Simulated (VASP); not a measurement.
Wanted: the native input for a VASP 6.6.1 run.

| Quantity | Value |
| --- | --- |
| Task | single point |
| Functional | LDA |
| Potentials or basis | VASP PAW LDA potentials, release 64 (Ge_d) |
| Cutoff | 410 eV |
| k mesh | 12 × 12 × 1 |
| Occupations | gaussian, width 0.1 eV |
| Spin | no spin polarisation |
| Dipole correction | yes |
| Further INCAR settings | ALGO = Normal; EDIFF = 1e-06; NBANDS = 21; NELMDL = -8 |

The structure of Ge lies in POSCAR:

```
Ge
1.0
    3.9580000000      0.0000000000      0.0000000000
   -1.9790000000      3.4277285482      0.0000000000
    0.0000000000      0.0000000000     28.0000000000
Ge
2
Direct
    0.3333333333      0.6666666667      0.5127500000
    0.6666666667      0.3333333333      0.4872500000
```

The input as run:

INCAR

```
PREC = Accurate ; ENCUT = 410
EDIFF = 1E-6 ; ISMEAR = 0
SIGMA = 0.1 ; LREAL = F
LASPH = T ; NELM = 120
ALGO = Normal ; ISIF = 2
LWAVE = F ; LCHARG = F
LDIPOL = T ; IDIPOL = 3
DIPOL = 0.5 0.5 0.500 ; GGA = CA
NBANDS = 21 ; GGA_COMPAT = F
NELMDL = -8
```

KPOINTS

```
regular mesh
0
Gamma
  12 12 1
```

Potentials or basis: VASP PAW LDA potentials, release 64 (Ge_d).

The run is started by

```sh
$ cat potpaw_LDA.64/Ge_d/POTCAR > POTCAR
$ mpirun -np 1 vasp_std > vasp.out
```

Results of the run:

| Property | Result |
| --- | --- |
| Largest force | 0.311 eV/Å |
| Band gap on the k mesh | zero (filled and empty bands touch) |

Run time: 3.1 min on 1 thread of Intel Xeon 8481C, with other jobs on the host, peak memory 0.33 GiB.
